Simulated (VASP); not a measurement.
Tb2GeO:

```
Tb Ge O
1.0
     3.67071    0.00000    0.00000
    -1.83535    3.17893    0.00000
     0.00000    0.00000    7.09957
Tb Ge O
2 1 1
Cartesian
  1.8354 1.0596 4.8512
  0.0000 2.1193 2.2484
  0.0000 0.0000 0.0000
  0.0000 0.0000 3.5498
```

The cell was built from a structure type or drawn by symmetry, and may not be a known phase.

| Quantity | Value |
| --- | --- |
| Program | VASP 6.6.1 |
| Task | relaxation of cell and atoms |
| Functional | PBE |
| Potentials or basis | VASP PAW PBE potentials, release 64 (Tb_3, Ge_d, O), 4f in core |
| Cutoff | 600 eV |
| k mesh | 4 × 4 × 2 |
| Occupations | gaussian, width 0.15 eV |
| Spin | no spin polarisation |

At the start: pressure -4.9 GPa; volume 20.71 Å³/atom.

Problem. Where does the relaxation end?

Solution. Over 6 steps the energy falls by 52.8 meV/atom and the volume is 19.23 Å³/atom (-7.2 %); space group P-3m1 (No. 164, to 0.1 Å) before and after.

Step by step:
| step | energy change (eV) | largest force (eV/Å) | pressure (GPa) | volume (Å³) |
| --- | --- | --- | --- | --- |
| 1 | 0.0000 | 0.5298 | -4.92 | 82.84 |
| 2 | -0.1774 | 0.5032 | 2.54 | 75.39 |
| 3 | -0.1802 | 0.5028 | 1.62 | 76.13 |
| 4 | -0.2098 | 0.1138 | -0.13 | 77.08 |
| 5 | -0.2099 | 0.1072 | -0.18 | 77.10 |
| 6 | -0.2112 | 0.0250 | 0.00 | 76.91 |

Final structure:
```
CELL_PARAMETERS angstrom
3.50436 0.00000 0.00000
-1.75218 3.03486 0.00000
0.00000 0.00000 7.23153
ATOMIC_POSITIONS crystal
Tb 0.66667 0.33333 0.69144
Tb 0.33333 0.66667 0.30856
Ge 0.00000 0.00000 0.00000
O 0.00000 0.00000 0.50000
```

Caveat: the k points lie up to 0.52 Å⁻¹ apart in the final cell, too coarse for converged energies and pressures of a metal; the run has no spin polarisation.

The PBE cell relaxation behind this (4 atoms in its input) took 76 s of wall time on one MPI rank of AMD EPYC 9R45 (Zen 5). The command was `mpirun -np 1 vasp_std > vasp.out`. The host was shared, so the time is rough.
